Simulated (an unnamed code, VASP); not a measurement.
**Two plane-wave programs on AlFe3**

```
CELL_PARAMETERS angstrom
0.00000 2.89012 2.89012
2.89012 0.00000 2.89012
2.89012 2.89012 0.00000
ATOMIC_POSITIONS crystal
Al 0.00000 0.00000 0.00000
Fe 0.50000 0.50000 0.50000
Fe 0.25000 0.25000 0.25000
Fe 0.75000 0.75000 0.75000
```

Alike in both runs: task single point; functional r2SCAN; k mesh 12 × 12 × 12; occupations gaussian, width 0.05 eV; collinear spin.

```csv
,VASP,unnamed code
version,VASP 6.6.1,unnamed code
potentials or method,"VASP PAW PBE potentials, release 64 (Al, Fe)","scalar-relativistic, plane waves, PAW"
plane-wave cutoff (eV),520,500
valence electrons in the cell,27,51
```

The unnamed code gave:

* gap on the k mesh at the Fermi level (eV): none
* pressure (GPa): 0.0
* net moment per atom (μB): 1.84
* size of the moment on the site where the two differ most (μB): 2.63

Q: What did VASP give for the same quantities?

A: gap on the k mesh at the Fermi level (eV): none; pressure (GPa): -0.4; net moment per atom (μB): 1.83; size of the moment on the site where the two differ most (μB): 2.57.

VASP's potentials were made for PBE, not for r2SCAN. Site moments also hang on the region over which each program counts them. A gap of «none» marks a metal or a gap that the smearing closes. VASP's potentials hold 27 valence electrons a cell and the unnamed code's 51, so a difference there can come from the potentials and not from the codes. The unnamed code's warnings: stability check not made.

How long it took:

|  | VASP | unnamed code |
| --- | --- | --- |
| wall time | not given | 37 s |
| run on | 1 core | 4 threads |
| processor | Intel Xeon 6975P-C (Granite Rapids) | Intel Xeon at 2.5 GHz (Skylake/Cascade Lake) |
| launch command | `mpirun -np 1 vasp_std > vasp.out` | `dft run input.yaml --threads 4 --pin off --max-ram 10240MiB --backend cpu --events-out ev --progress --plain --runs-dir out` |

Each time is that of a single run on a host shared with other jobs, which can slow it. A run may also have computed things that aren't shown. The unnamed code was a development build.
